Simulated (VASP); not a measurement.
# CdF2 (Fm-3m) in VASP: a series of runs, part 2 of 2

VASP 6.6.1. The steps go on from the part before.

## (3) Single point, r2SCAN (13.26 Å³/atom)

This run uses another cell than the first one, of 13.26 Å³/atom.

The input, POSCAR:

```
CdF2
1.0
    0.0000000000      2.7091425155      2.7091425155
    2.7091425155      0.0000000000      2.7091425155
    2.7091425155      2.7091425155      0.0000000000
Cd F
1 2
Direct
    0.0000000000      0.0000000000      0.0000000000
    0.2500000000      0.2500000000      0.2500000000
    0.7500000000      0.7500000000      0.7500000000
```

The input, INCAR.step1:

```
SYSTEM = CdF2
ALGO     = Normal         ! electronic algorithm
EDIFF    = 1E-5           ! SCF threshold, eV
ENCUT    = 660            ! plane-wave cutoff, eV
GGA      = PE             ! functional
GGA_COMPAT= .False.      
ISMEAR   = 0              ! smearing method
LASPH    = .True.         ! aspherical terms in the spheres
LCHARG   = .False.        ! write CHGCAR
LREAL    = .False.        ! projectors in reciprocal space
LWAVE    = .True.         ! write WAVECAR
NBANDS   = 20             ! bands
NELM     = 120            ! most SCF steps
PREC     = Accurate       ! precision mode
SIGMA    = 0.05           ! smearing width, eV
```

The input, INCAR.step2:

```
SYSTEM = CdF2
ALGO     = Normal         ! electronic algorithm
EDIFF    = 1E-6           ! SCF threshold, eV
ENCUT    = 660            ! plane-wave cutoff, eV
GGA_COMPAT= .False.      
ISIF     = 2              ! what is computed and relaxed
ISMEAR   = 0              ! smearing method
ISTART   = 1            
LASPH    = .True.         ! aspherical terms in the spheres
LCHARG   = .True.         ! write CHGCAR
LELF     = .True.         ! ELF
LMIXTAU  = .True.       
LREAL    = .False.        ! projectors in reciprocal space
LVHAR    = .True.       
LWAVE    = .False.        ! write WAVECAR
METAGGA  = R2SCAN         ! meta-GGA
NBANDS   = 20             ! bands
NELM     = 120            ! most SCF steps
PREC     = Accurate       ! precision mode
SIGMA    = 0.05           ! smearing width, eV
```

The input, KPOINTS:

```
k-points
0
Gamma
  8 8 8
  0 0 0
```

Potentials or basis: VASP PAW PBE potentials, release 64 (Cd, F).

Run with:

```console
cat potpaw_PBE.64/Cd/POTCAR potpaw_PBE.64/F/POTCAR > POTCAR
cp INCAR.step1 INCAR
mpirun -np 1 vasp_std > vasp.out
cp INCAR.step2 INCAR
mpirun -np 1 vasp_std > vasp.out
```

OUTCAR:

```text
SYSTEM = CdF2
   EDIFF = 1E-6
   ENCUT = 660
   ISIF = 2
   ISMEAR = 0
   ISTART = 1
   LASPH = .True.
   LREAL = .False.
   METAGGA = R2SCAN
   NELM = 120
   PREC = Accurate

 ion  position               nearest neighbor table
   1  0.000  0.000  0.000-   3 2.35   3 2.35   3 2.35   2 2.35   3 2.35   2 2.35   2 2.35   2 2.35

   2  0.250  0.250  0.250-   1 2.35   1 2.35   1 2.35   1 2.35
   3  0.750  0.750  0.750-   1 2.35   1 2.35   1 2.35   1 2.35

  LATTYP: Found a face centered cubic cell.
 ALAT       =     5.4182850310

  Lattice vectors:

 A1 = (   0.0000000000,   2.7091425155,   2.7091425155)
 A2 = (   2.7091425155,   0.0000000000,   2.7091425155)
 A3 = (   2.7091425155,   2.7091425155,   0.0000000000)

Analysis of symmetry for initial positions (statically):
=====================================================================
 Subroutine PRICEL returns:
 Original cell was already a primitive cell.

 Routine SETGRP: Setting up the symmetry group for a
 face centered cubic supercell.

 Subroutine GETGRP returns: Found 48 space group operations
 (whereof 48 operations were pure point group operations)
 out of a pool of 48 trial point group operations.

The static configuration has the point symmetry O_h .

Analysis of symmetry for dynamics (positions and initial velocities):
=====================================================================
 Subroutine PRICEL returns:
 Original cell was already a primitive cell.

 Routine SETGRP: Setting up the symmetry group for a
 face centered cubic supercell.

 Subroutine GETGRP returns: Found 48 space group operations
 (whereof 48 operations were pure point group operations)
 out of a pool of 48 trial point group operations.

The dynamic configuration has the point symmetry O_h .

 Subroutine INISYM returns: Found 48 space group operations
 (whereof 48 operations are pure point group operations),
 and found     1 'primitive' translations

----------------------------------------------------------------------------------------

                                     Primitive cell

  volume of cell :      39.7672

  direct lattice vectors                    reciprocal lattice vectors
     0.000000000  2.709142515  2.709142515    -0.184560243  0.184560243  0.184560243
     2.709142515  0.000000000  2.709142515     0.184560243 -0.184560243  0.184560243
     2.709142515  2.709142515  0.000000000     0.184560243  0.184560243 -0.184560243

  length of vectors
     3.831306088  3.831306088  3.831306088     0.319667717  0.319667717  0.319667717

  position of ions in fractional coordinates (direct lattice)
     0.000000000  0.000000000  0.000000000
     0.250000000  0.250000000  0.250000000
     0.750000000  0.750000000  0.750000000

  ion indices of the primitive-cell ions
   primitive index   ion index
                 1           1
                 2           2
                 3           3

----------------------------------------------------------------------------------------

 KPOINTS: k-points

Automatic generation of k-mesh.
 Grid dimensions read from file:
 generate k-points for:    8    8    8

 Generating k-lattice:

  Cartesian coordinates                     Fractional coordinates (reciprocal lattice)
    -0.023070030  0.023070030  0.023070030     0.125000000  0.000000000  0.000000000
     0.023070030 -0.023070030  0.023070030     0.000000000  0.125000000  0.000000000
     0.023070030  0.023070030 -0.023070030     0.000000000  0.000000000  0.125000000

  Length of vectors
     0.039958465  0.039958465  0.039958465

  Shift w.r.t. Gamma in fractional coordinates (k-lattice)
     0.000000000  0.000000000  0.000000000

 Subroutine IBZKPT returns following result:
 ===========================================

 Found     29 irreducible k-points:

 Following reciprocal coordinates:
            Coordinates               Weight
  0.000000  0.000000  0.000000      1.000000
  0.125000  0.000000  0.000000      8.000000
  0.250000  0.000000  0.000000      8.000000
  0.375000  0.000000  0.000000      8.000000
  0.500000  0.000000  0.000000      4.000000
  0.125000  0.125000  0.000000      6.000000
[... 16 lines left out ...]
  0.500000  0.250000  0.125000     48.000000
 -0.375000  0.250000  0.125000     24.000000
 [... further k-points ...]
   k-points           NKPTS =     29   k-points in BZ     NKDIM =     29   number of bands    NBANDS=     20
   number of dos      NEDOS =    301   number of ions     NIONS =      3
   total plane-waves  NPLWV =  32768
   dimension x,y,z NGX =    32 NGY =   32 NGZ =   32
   dimension x,y,z NGXF=    64 NGYF=   64 NGZF=   64
   ions per type =               1   2
   NGX,Y,Z   is equivalent  to a cutoff of  13.89, 13.89, 13.89 a.u.
   NGXF,Y,Z  is equivalent  to a cutoff of  27.77, 27.77, 27.77 a.u.
 SYSTEM =  CdF2
   PREC   = accura    normal or accurate (medium, high low for compatibility)
   ISTART =      1    job   : 0-new  1-cont  2-samecut
   ICHARG =      0    charge: 1-file 2-atom 10-const
   ISPIN  =      1    spin polarized calculation?
   LNONCOLLINEAR =      F non collinear calculations
   LSORBIT =      F    spin-orbit coupling
   LASPH  =      T    aspherical Exc in radial PAW
   ENCUT  =  660.0 eV  48.51 Ry    6.96 a.u.   8.03  8.03  8.03*2*pi/ulx,y,z
   NELM   =    120;   NELMIN=  2; NELMDL=  0     # of ELM steps
   EDIFF  = 0.1E-05   stopping-criterion for ELM
   LREAL  =      F    real-space projection
   EDIFFG = 0.1E-04   stopping-criterion for IOM
   NSW    =      0    number of steps for IOM
   IBRION =     -1    ionic relax: 0-MD 1-quasi-New 2-CG
   NFREE  =      0    steps in history (QN), initial steepest desc. (CG)
   ISIF   =      2    stress and relaxation
   ISYM   =      2    0-nonsym 1-usesym 2-fastsym
   POTIM  = 0.5000    time-step for ionic-motion
   TEBEG  =    0.0;   TEEND  =   0.0 temperature during run
   PSTRESS=    0.0 pullay stress
   NELECT =      26.0000    total number of electrons
   NUPDOWN=      -1.0000    fix difference up-down
   EMIN   =  10.00;   EMAX   =-10.00  energy-range for DOS
   EFERMI =   0.00;   METHOD = LEGACY
   ISMEAR =     0;   SIGMA  =   0.05  broadening in eV -4-tet -1-fermi 0-gaus
   EFERMI_NEDOS =   21; number of points for ismear=-14 and -15
   IALGO  =     38    algorithm
   IMIX   =      4    mixing-type and parameters
     AMIX     =   0.40;   BMIX     =  1.00
     AMIX_MAG =   1.60;   BMIX_MAG =  1.00
  volume/ion in A,a.u.               =      13.26        89.45
  Fermi-wavevector in a.u.,A,eV,Ry     =   1.420880  2.685074 27.468805  2.018900
  Thomas-Fermi vector in A             =   2.541749
   LORBIT       =      0    0 simple, 1 ext, 2 COOP (PROOUT), +10 PAW based schemes
   METAGGA = R2SCAN    functional components
   LHFCALC =     F    Hartree Fock is set to
   AEXX    =    0.0000 exact exchange contribution
   IVDW    =     0    specifies the selected vdW correction
   LEPSILON=     F    determine dielectric tensor
   LRPA    =     F    only Hartree local field effects (RPA)
 non-spin polarized calculation
 Gauss-broadening in eV      SIGMA  =   0.05
  energy-cutoff  :      660.00
  volume of cell :       39.77
 maximum number of plane-waves:      1543
   NGX = 17   NGY = 17   NGZ = 17

 number of electron      25.9999986 magnetization

 Free energy of the ion-electron system (eV)
  ---------------------------------------------------
  ext. energy  EPLUGINS =         0.00000000
  ---------------------------------------------------
  free energy    TOTEN  =       -33.72933108 eV

  energy without entropy =      -33.72933108  energy(sigma->0) =      -33.72933108

 E-fermi :  -1.7719     XC(G=0): -10.9497

 val. band max:       -1.9977359348   @ k =  -0.2500   0.5000   0.2500
 cond. band min:       1.6964010634   @ k =   0.0000   0.0000   0.0000
 fundamental gap:      3.6941369982
 Fermi energy:        -1.7719278796

 k-point     1 :       0.0000    0.0000    0.0000
  band No.  band energies     occupation
      1     -23.8430      2.00000
      2     -22.8208      2.00000
      3      -7.5751      2.00000
      4      -7.5751      2.00000
      5      -7.5751      2.00000
      6      -6.4119      2.00000
[... 12 lines left out ...]
     19      18.7397      0.00000
     20      18.7397      0.00000
[... 507 lines left out ...]
 k-point    24 :      -0.3750    0.2500    0.1250
  band No.  band energies     occupation
      1     -23.3193      2.00000
      2     -23.2871      2.00000
      3      -7.1268      2.00000
      4      -7.0281      2.00000
      5      -6.4604      2.00000
      6      -6.4435      2.00000
[... 12 lines left out ...]
     19      17.3817      0.00000
     20      21.2499      0.00000

 [... further k-points ...]
[... 5 lines left out ...]
  --------------------------------------------------------------------------------------
  -------------------------------------------------------------------------------------
  Total       -0.2863451     -0.2863451     -0.2863451     -0.0000000     -0.0000000      0.0000000
  in kB      -11.5365189    -11.5365189    -11.5365189     -0.0000000     -0.0000000      0.0000000
  external PRESSURE =     -11.5365189 kB  Pullay stress =       0.0000000 kB

 VOLUME and BASIS-vectors are now :
 -----------------------------------------------------------------------------
  energy-cutoff  :      660.00
  volume of cell :       39.77
      direct lattice vectors                 reciprocal lattice vectors
     0.000000000  2.709142515  2.709142515    -0.184560243  0.184560243  0.184560243
     2.709142515  0.000000000  2.709142515     0.184560243 -0.184560243  0.184560243
     2.709142515  2.709142515  0.000000000     0.184560243  0.184560243 -0.184560243

 POSITION                                       TOTAL-FORCE (eV/Angst)
 -----------------------------------------------------------------------------------
      0.00000      0.00000      0.00000         0.000000     -0.000000     -0.000000
      1.35457      1.35457      1.35457         0.000000      0.000000      0.000000
      4.06371      4.06371      4.06371        -0.000000     -0.000000     -0.000000
 -----------------------------------------------------------------------------------
    total drift:                                0.000000     -0.000000      0.000000

  FREE ENERGIE OF THE ION-ELECTRON SYSTEM (eV)
  ---------------------------------------------------
  free  energy   TOTEN  =       -33.7293310802 eV

  energy  without entropy=      -33.7293310802  energy(sigma->0) =      -33.72933108
```

It used 110 s of CPU time on 1 thread of Intel Xeon 8481C (shared host).

Results:

```
Free energy            : -33.7293 eV
Pressure               : -1.2 GPa
Band gap on the k mesh : 3.69 eV (least direct gap 4.22 eV)
```

Caveat: the PAW data sets were made with another functional, which shifts forces and pressure a little. A k mesh can miss the band edges.
